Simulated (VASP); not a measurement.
# Fe (I4/mmm) in VASP: further runs

The runs below take Fe through single point, with PBE.

Everything below comes from runs of VASP 6.6.1. Logs are shortened: lines on timing, memory, paths and dates and some standing lists are left out, and cuts for length are marked.

### Step 1. The cell of the first run

The structure is tetragonal, space group I4/mmm (No. 139). Conventional cell: a = 2.372 Å, b = 2.372 Å, c = 3.713 Å, α = 90.00°, β = 90.00°, γ = 90.00°. Fe (site symmetry 4/mmm) has 12 Fe at 2.37 to 2.50 Å within 3.1 Å.

### Step 2. Single point, PBE, collinear spin, ferromagnetic start (10.44 Å³/atom)

INCAR

```
SYSTEM = Fe
PREC = Accurate
ENCUT = 690
EDIFF = 1E-6
ISMEAR = 0
SIGMA = 0.15
LREAL = .False.
LASPH = .True.
NELM = 200
ALGO = Normal
ISIF = 2
LWAVE = .False.
LCHARG = .False.
ISPIN = 2
MAGMOM = 2.44
LORBIT = 11
LMAXMIX = 4
GGA = PE
NBANDS = 18
GGA_COMPAT = .False.
```

KPOINTS

```
regular mesh
0
Gamma
  12 12 12
  0 0 0
```

POSCAR

```
Fe
1.0
   -1.1857951398      1.1857951398      1.8567180299
    1.1857951398     -1.1857951398      1.8567180299
    1.1857951398      1.1857951398     -1.8567180299
Fe
1
Direct
    0.0000000000      0.0000000000      0.0000000000
```

Potentials or basis: VASP PAW PBE potentials, release 64 (Fe_sv).

Launch:

```bash
cat potpaw_PBE.64/Fe_sv/POTCAR > POTCAR
mpirun -np 1 vasp_std > vasp.out
```

OUTCAR:

```text
SYSTEM = Fe
   PREC = Accurate
   ENCUT = 690
   EDIFF = 1E-6
   ISMEAR = 0
   LREAL = .False.
   LASPH = .True.
   NELM = 200
   ISIF = 2
   ISPIN = 2
   LORBIT = 11
   GGA = PE

 ion  position               nearest neighbor table
   1  0.000  0.000  0.000-

  LATTYP: Found a body centered tetragonal cell.
 ALAT       =     2.3715902796
 C/A-ratio  =     1.5658000000

  Lattice vectors:

 A1 = (  -1.1857951398,   1.1857951398,   1.8567180299)
 A2 = (   1.1857951398,  -1.1857951398,   1.8567180299)
 A3 = (   1.1857951398,   1.1857951398,  -1.8567180299)

Analysis of symmetry for initial positions (statically):
=====================================================================
 Subroutine PRICEL returns:
 Original cell was already a primitive cell.

 Routine SETGRP: Setting up the symmetry group for a
 body centered tetragonal supercell.

 Subroutine GETGRP returns: Found 16 space group operations
 (whereof 16 operations were pure point group operations)
 out of a pool of 16 trial point group operations.

The static configuration has the point symmetry D_4h.

Analysis of symmetry for dynamics (positions and initial velocities):
=====================================================================
 Subroutine PRICEL returns:
 Original cell was already a primitive cell.

 Routine SETGRP: Setting up the symmetry group for a
 body centered tetragonal supercell.

 Subroutine GETGRP returns: Found 16 space group operations
 (whereof 16 operations were pure point group operations)
 out of a pool of 16 trial point group operations.

The dynamic configuration has the point symmetry D_4h.

Analysis of structural, dynamic, and magnetic symmetry:
=====================================================================
 Subroutine PRICEL returns:
 Original cell was already a primitive cell.

 Routine SETGRP: Setting up the symmetry group for a
 body centered tetragonal supercell.

 Subroutine GETGRP returns: Found 16 space group operations
 (whereof 16 operations were pure point group operations)
 out of a pool of 16 trial point group operations.

The overall configuration has the point symmetry D_4h.

 Subroutine INISYM returns: Found 16 space group operations
 (whereof 16 operations are pure point group operations),
 and found     1 'primitive' translations

[... 97 lines left out ...]
   NFREE  =      0    steps in history (QN), initial steepest desc. (CG)
   ISIF   =      2    stress and relaxation
   ISYM   =      2    0-nonsym 1-usesym 2-fastsym
   POTIM  = 0.5000    time-step for ionic-motion
   TEBEG  =    0.0;   TEEND  =   0.0 temperature during run
   PSTRESS=    0.0 pullay stress
   NELECT =      16.0000    total number of electrons
   NUPDOWN=      -1.0000    fix difference up-down
   EMIN   =  10.00;   EMAX   =-10.00  energy-range for DOS
   EFERMI =   0.00;   METHOD = LEGACY
   ISMEAR =     0;   SIGMA  =   0.15  broadening in eV -4-tet -1-fermi 0-gaus
   EFERMI_NEDOS =   21; number of points for ismear=-14 and -15
   IALGO  =     38    algorithm
   IMIX   =      4    mixing-type and parameters
     AMIX     =   0.40;   BMIX     =  1.00
     AMIX_MAG =   1.60;   BMIX_MAG =  1.00
  volume/ion in A,a.u.               =      10.44        70.47
  Fermi-wavevector in a.u.,A,eV,Ry     =   1.887295  3.566470 48.462340  3.561881
  Thomas-Fermi vector in A             =   2.929367
   LORBIT       =     11    0 simple, 1 ext, 2 COOP (PROOUT), +10 PAW based schemes
   GGA     = PE    functional components
   LHFCALC =     F    Hartree Fock is set to
   AEXX    =    0.0000 exact exchange contribution
   IVDW    =     0    specifies the selected vdW correction
   LEPSILON=     F    determine dielectric tensor
   LRPA    =     F    only Hartree local field effects (RPA)
 spin polarized calculation
 Gauss-broadening in eV      SIGMA  =   0.15
  energy-cutoff  :      690.00
  volume of cell :       10.44
 maximum number of plane-waves:       444
 NGX is ok and might be reduce to    24

 number of electron      16.0000006 magnetization       1.1729165

 Free energy of the ion-electron system (eV)
  ---------------------------------------------------
  ext. energy  EPLUGINS =         0.00000000
  ---------------------------------------------------
  free energy    TOTEN  =        -8.17725109 eV

  energy without entropy =       -8.15856551  energy(sigma->0) =       -8.16790830

 E-fermi :  13.5650     XC(G=0): -14.2701

 val. band max:       13.5634290339   @ k =  -0.2500   0.2500   0.0833
 cond. band min:      13.5665292554   @ k =  -0.0833  -0.0833   0.0833
 fundamental gap:      0.0031002215
 Fermi energy:        13.5650185798

 spin component 1

 k-point     1 :       0.0000    0.0000    0.0000
  band No.  band energies     occupation
      1     -74.2745      1.00000
      2     -40.0179      1.00000
      3     -39.9714      1.00000
      4     -39.9714      1.00000
      5       4.5716      1.00000
      6      11.0182      1.00000
[... 493 lines left out ...]
     17      49.3127      0.00000
     18      54.8886      0.00000

 [... further k-points ...]

 spin component 2

 k-point     1 :       0.0000    0.0000    0.0000
  band No.  band energies     occupation
      1     -72.8775      1.00000
      2     -38.6644      1.00000
      3     -38.5848      1.00000
      4     -38.5848      1.00000
      5       4.6998      1.00000
      6      11.7689      1.00000
[... 493 lines left out ...]
     17      49.6054      0.00000
     18      55.1194      0.00000

 [... further k-points ...]
[... 5 lines left out ...]
  --------------------------------------------------------------------------------------
  -------------------------------------------------------------------------------------
  Total        0.7761917      0.7761917     -0.6592193      0.0000000      0.0000000      0.0000000
  in kB      119.0842396    119.0842396   -101.1382042      0.0000000      0.0000000      0.0000000
  external PRESSURE =      45.6767584 kB  Pullay stress =       0.0000000 kB

 VOLUME and BASIS-vectors are now :
 -----------------------------------------------------------------------------
  energy-cutoff  :      690.00
  volume of cell :       10.44
      direct lattice vectors                 reciprocal lattice vectors
    -1.185795140  1.185795140  1.856718030     0.000000000  0.421657994  0.269292371
     1.185795140 -1.185795140  1.856718030     0.421657994  0.000000000  0.269292371
     1.185795140  1.185795140 -1.856718030     0.421657994  0.421657994  0.000000000

 POSITION                                       TOTAL-FORCE (eV/Angst)
 -----------------------------------------------------------------------------------
      0.00000      0.00000      0.00000         0.000000     -0.000000      0.000000
 -----------------------------------------------------------------------------------
    total drift:                                0.000000      0.000000     -0.000000

  FREE ENERGIE OF THE ION-ELECTRON SYSTEM (eV)
  ---------------------------------------------------
  free  energy   TOTEN  =        -8.1772510938 eV

  energy  without entropy=       -8.1585655057  energy(sigma->0) =       -8.16790830

 total charge

# of ion       s       p       d       tot
------------------------------------------
    1        2.203   6.052   5.538  13.792

 magnetization (x)

# of ion       s       p       d       tot
------------------------------------------
    1        0.000  -0.002   1.164   1.162
```

OSZICAR:

```text
N       E                     dE             d eps       ncg     rms          rms(c)
DAV:   1     0.218994042783E+03    0.21899E+03   -0.10199E+04 12200   0.158E+03
DAV:   2    -0.198204349108E+00   -0.21919E+03   -0.20344E+03 11798   0.451E+02
DAV:   3    -0.914560575581E+01   -0.89474E+01   -0.88174E+01 13888   0.110E+02
DAV:   4    -0.926701020247E+01   -0.12140E+00   -0.12137E+00 13700   0.130E+01
DAV:   5    -0.926980809489E+01   -0.27979E-02   -0.27978E-02 13930   0.204E+00    0.140E+01
DAV:   6    -0.831080492749E+01    0.95900E+00   -0.28255E+00 12642   0.503E+01    0.825E+00
DAV:   7    -0.818619076716E+01    0.12461E+00   -0.39716E-01 13328   0.174E+01    0.385E+00
DAV:   8    -0.818076711307E+01    0.54237E-02   -0.67445E-03 15518   0.126E+00    0.875E-01
DAV:   9    -0.817671994580E+01    0.40472E-02   -0.22792E-03 17020   0.101E+00    0.348E-01
DAV:  10    -0.817697770996E+01   -0.25776E-03   -0.93109E-04 15522   0.655E-01    0.240E-01
DAV:  11    -0.817713448698E+01   -0.15678E-03   -0.62816E-05 16134   0.177E-01    0.156E-01
DAV:  12    -0.817722188665E+01   -0.87400E-04   -0.41437E-05 15592   0.146E-01    0.531E-02
DAV:  13    -0.817724350170E+01   -0.21615E-04   -0.11976E-05 17690   0.685E-02    0.174E-02
DAV:  14    -0.817725014740E+01   -0.66457E-05   -0.30014E-06 14282   0.413E-02    0.589E-03
DAV:  15    -0.817725109380E+01   -0.94640E-06   -0.63289E-07  8832   0.948E-03
   1 F= -.81772511E+01 E0= -.81679083E+01  d E =-.186856E-01  mag=     1.1722
```

stdout:

```text
POSCAR found type information on POSCAR Fe
 POSCAR found :  1 types and       1 ions
 scaLAPACK will be used
 LDA part: xc-table for (Slater+PW92), standard interpolation
 POSCAR, INCAR and KPOINTS ok, starting setup
 FFT: planning ... GRIDC
 FFT: planning ... GRID_SOFT
 FFT: planning ... GRID
 WAVECAR not read
 entering main loop
```

Wall time 38 s (1 thread of Intel Xeon 6975P-C (Granite Rapids), shared host); peak memory 0.19 GiB.

What came out:

- Free energy: -8.1773 eV
- Pressure: 4.6 GPa
- Net moment: 1.17 μB per cell
- Site moments: Fe +1.16 μB
- Valence electrons inside the program's atomic spheres: Fe 13.79

Levels at points of the mesh, in eV from the Fermi level:
Spin up:
| k point | band 4 | band 5 | band 6 | band 7 | band 8 | band 9 | band 10 | band 11 | band 12 | band 13 |
| --- | --- | --- | --- | --- | --- | --- | --- | --- | --- | --- |
| (0.00, 0.00, 0.00) | -53.54 | -8.99 | -2.55 | -1.75 | -1.75 | -1.41 | -0.55 | 22.65 | 26.13 | 28.54 |
| (0.50, 0.00, 0.00) | -53.57 | -5.11 | -2.70 | -1.99 | -0.05 | 0.17 | 0.48 | 7.79 | 20.33 | 25.49 |
| (0.50, 0.50, 0.00) | -53.74 | -5.45 | -4.50 | 0.00 | 0.38 | 1.13 | 3.80 | 11.84 | 14.61 | 15.16 |
| (0.50, 0.50, 0.50) | -53.68 | -5.43 | -4.38 | 0.07 | 0.66 | 0.66 | 1.32 | 9.33 | 17.29 | 17.29 |
Spin down:
| k point | band 5 | band 6 | band 7 | band 8 | band 9 | band 10 |
| --- | --- | --- | --- | --- | --- | --- |
| (0.00, 0.00, 0.00) | -8.87 | -1.80 | -0.84 | -0.84 | 0.19 | 1.32 |
| (0.50, 0.00, 0.00) | -4.59 | -1.56 | -0.57 | 0.04 | 1.50 | 1.78 |
| (0.50, 0.50, 0.00) | -4.35 | -3.80 | 1.40 | 1.76 | 2.04 | 3.94 |
| (0.50, 0.50, 0.50) | -4.47 | -3.76 | 1.42 | 1.70 | 1.70 | 2.00 |

Caveat: the stress differs along the axes, from -10 to 12 GPa.

### Step 3. Single point, PBE, collinear spin, ferromagnetic start (11.05 Å³/atom)

This run uses another cell than the first one, of 11.05 Å³/atom.

INCAR

```
SYSTEM = Fe
ALGO = Normal ; EDIFF = 1E-6
ENCUT = 690 ; GGA = PE
GGA_COMPAT = .FALSE. ; ISIF = 2
ISMEAR = 0 ; ISPIN = 2
LASPH = .TRUE. ; LCHARG = .FALSE.
LMAXMIX = 4 ; LORBIT = 11
LREAL = .FALSE. ; LWAVE = .FALSE.
MAGMOM = 2.44 ; NBANDS = 18
NELM = 200 ; PREC = Accurate
SIGMA = 0.15
```

KPOINTS

```
k-points
0
G
  12 12 12
  0 0 0
```

POSCAR

```
Fe
1.0
   -1.2700322411      1.2700322411      1.7125114740
    1.2700322411     -1.2700322411      1.7125114740
    1.2700322411      1.2700322411     -1.7125114740
Fe
1
Direct
    0.0000000000      0.0000000000      0.0000000000
```

Potentials or basis: VASP PAW PBE potentials, release 64 (Fe_sv).

Launch:

```bash
cat potpaw_PBE.64/Fe_sv/POTCAR > POTCAR
mpirun -np 1 vasp_std > vasp.out
```

OUTCAR:

```text
SYSTEM = Fe
   EDIFF = 1E-6
   ENCUT = 690
   GGA = PE
   ISIF = 2
   ISMEAR = 0
   ISPIN = 2
   LASPH = .TRUE.
   LORBIT = 11
   LREAL = .FALSE.
   NELM = 200
   PREC = Accurate

 ion  position               nearest neighbor table
   1  0.000  0.000  0.000-

  LATTYP: Found a body centered tetragonal cell.
 ALAT       =     2.5400644822
 C/A-ratio  =     1.3484000001

  Lattice vectors:

 A1 = (  -1.2700322411,   1.2700322411,   1.7125114740)
 A2 = (   1.2700322411,  -1.2700322411,   1.7125114740)
 A3 = (   1.2700322411,   1.2700322411,  -1.7125114740)

Analysis of symmetry for initial positions (statically):
=====================================================================
 Subroutine PRICEL returns:
 Original cell was already a primitive cell.

 Routine SETGRP: Setting up the symmetry group for a
 body centered tetragonal supercell.

 Subroutine GETGRP returns: Found 16 space group operations
 (whereof 16 operations were pure point group operations)
[... 180 lines left out ...]
 cond. band min:      12.5714214151   @ k =  -0.2500   0.5000   0.1667
 fundamental gap:      0.0046788934
 Fermi energy:        12.5713768007

 spin component 1

 k-point     1 :       0.0000    0.0000    0.0000
  band No.  band energies     occupation
      1     -75.2512      1.00000
      2     -41.0245      1.00000
      3     -41.0245      1.00000
      4     -41.0162      1.00000
      5       3.9187      1.00000
      6      10.5155      1.00000
[... 493 lines left out ...]
     17      46.5578      0.00000
     18      51.6080      0.00000

 [... further k-points ...]

 spin component 2

 k-point     1 :       0.0000    0.0000    0.0000
  band No.  band energies     occupation
      1     -73.6431      1.00000
      2     -39.4472      1.00000
      3     -39.4472      1.00000
      4     -39.4270      1.00000
      5       4.0450      1.00000
      6      11.4994      1.00000
[... 493 lines left out ...]
     17      46.8096      0.00000
     18      51.8616      0.00000

 [... further k-points ...]
[... 5 lines left out ...]
  --------------------------------------------------------------------------------------
  -------------------------------------------------------------------------------------
  Total       -0.6764715     -0.6764715     -0.3070689      0.0000000     -0.0000000      0.0000000
  in kB      -98.0927900    -98.0927900    -44.5269936      0.0000000     -0.0000000      0.0000000
  external PRESSURE =     -80.2375246 kB  Pullay stress =       0.0000000 kB

 VOLUME and BASIS-vectors are now :
 -----------------------------------------------------------------------------
  energy-cutoff  :      690.00
  volume of cell :       11.05
      direct lattice vectors                 reciprocal lattice vectors
    -1.270032241  1.270032241  1.712511474     0.000000000  0.393690793  0.291968847
     1.270032241 -1.270032241  1.712511474     0.393690793  0.000000000  0.291968847
     1.270032241  1.270032241 -1.712511474     0.393690793  0.393690793  0.000000000

 POSITION                                       TOTAL-FORCE (eV/Angst)
 -----------------------------------------------------------------------------------
      0.00000      0.00000      0.00000        -0.000000      0.000000      0.000000
 -----------------------------------------------------------------------------------
    total drift:                                0.000000      0.000000     -0.000000

  FREE ENERGIE OF THE ION-ELECTRON SYSTEM (eV)
  ---------------------------------------------------
  free  energy   TOTEN  =        -8.2072917712 eV

  energy  without entropy=       -8.1888947644  energy(sigma->0) =       -8.19809327

 total charge

# of ion       s       p       d       tot
------------------------------------------
    1        2.193   6.042   5.517  13.752

 magnetization (x)

# of ion       s       p       d       tot
------------------------------------------
    1       -0.001  -0.003   1.341   1.338
```

OSZICAR:

```text
N       E                     dE             d eps       ncg     rms          rms(c)
DAV:   1     0.219548036849E+03    0.21955E+03   -0.10140E+04 12132   0.155E+03
DAV:   2    -0.133444054978E+00   -0.21968E+03   -0.20398E+03 11848   0.446E+02
DAV:   3    -0.922707976880E+01   -0.90936E+01   -0.89592E+01 13890   0.110E+02
DAV:   4    -0.935573205113E+01   -0.12865E+00   -0.12861E+00 13708   0.133E+01
DAV:   5    -0.935884608309E+01   -0.31140E-02   -0.31139E-02 13916   0.214E+00    0.133E+01
DAV:   6    -0.839435782037E+01    0.96449E+00   -0.31586E+00 12622   0.521E+01    0.925E+00
DAV:   7    -0.821852456058E+01    0.17583E+00   -0.49244E-01 13134   0.193E+01    0.383E+00
DAV:   8    -0.821211619993E+01    0.64084E-02   -0.79710E-03 14400   0.125E+00    0.839E-01
DAV:   9    -0.820743400794E+01    0.46822E-02   -0.21799E-03 17532   0.952E-01    0.299E-01
DAV:  10    -0.820724020374E+01    0.19380E-03   -0.98974E-04 14332   0.667E-01    0.164E-01
DAV:  11    -0.820727994128E+01   -0.39738E-04   -0.40969E-05 14148   0.962E-02    0.103E-01
DAV:  12    -0.820728983302E+01   -0.98917E-05   -0.97739E-06 13598   0.710E-02    0.241E-02
DAV:  13    -0.820729093341E+01   -0.11004E-05   -0.10768E-06 12058   0.149E-02    0.103E-02
DAV:  14    -0.820729177116E+01   -0.83775E-06   -0.28163E-07  6598   0.104E-02
   1 F= -.82072918E+01 E0= -.81980933E+01  d E =-.183970E-01  mag=     1.3440
```

Wall time 77 s (1 thread of Intel Xeon 6975P-C (Granite Rapids), shared host); peak memory 0.2 GiB.

What came out:

- Free energy: -8.2073 eV
- Pressure: -8.0 GPa
- Net moment: 1.35 μB per cell
- Site moments: Fe +1.34 μB
- Valence electrons inside the program's atomic spheres: Fe 13.75

Stress tensor (GPa, compression positive):
```
-9.81  0.00  0.00
 0.00 -9.81  0.00
 0.00  0.00 -4.45
```

Caveat: the stress differs along the axes, from -10 to -4 GPa.
